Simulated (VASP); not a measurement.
A run of VASP 6.6.1 is set up as follows.

POSCAR

```
Sn
1.0
    0.0000000000      3.2840539893      3.2840539893
    3.2840539893      0.0000000000      3.2840539893
    3.2840539893      3.2840539893      0.0000000000
Sn
2
Direct
    0.5000000000      0.5000000000      0.5000000000
    0.7500000000      0.7500000000      0.7500000000
```

The input INCAR.step1:

```
ALGO = Normal
EDIFF = 1E-4
ENCUT = 520
GGA = PE
ISMEAR = 1
LASPH = T
LCHARG = F
LREAL = F
LWAVE = T
NBANDS = 21
NELM = 80
PREC = Accurate
SIGMA = 0.1
```

INCAR.step2

```
ALGO = Normal
EDIFF = 1E-6
ENCUT = 520
ISIF = 2
ISMEAR = 1
ISTART = 1
LASPH = T
LCHARG = F
LMIXTAU = T
LREAL = F
LWAVE = F
METAGGA = R2SCAN
NBANDS = 21
NELM = 80
PREC = Accurate
SIGMA = 0.1
```

The input KPOINTS:

```
k-points
0
Gamma
  8 8 8
```

Potentials or basis: VASP PAW PBE potentials, release 64 (Sn_d).

Run with:

```console
$ cat potpaw_PBE.64/Sn_d/POTCAR > POTCAR
$ cp INCAR.step1 INCAR
$ mpirun -np 1 vasp_std > vasp.out
$ cp INCAR.step2 INCAR
$ mpirun -np 1 vasp_std > vasp.out
```

**Question.** What does it give for the band gap on the k mesh?

**Answer.** Zero (filled and empty bands touch).

**Question.** What does it give for the pressure?

**Answer.** -0.1 GPa.

Caveat: the PAW data sets were made with another functional, which shifts forces and pressure a little; spin-orbit coupling is left out, which moves the levels of the heavy elements.

Run time: the r2SCAN single point behind this (2 atoms in its input) took 98 s of wall time on one MPI rank of Intel Xeon Platinum 8259CL (Skylake/Cascade Lake). The host was shared with other jobs, which can slow a run.
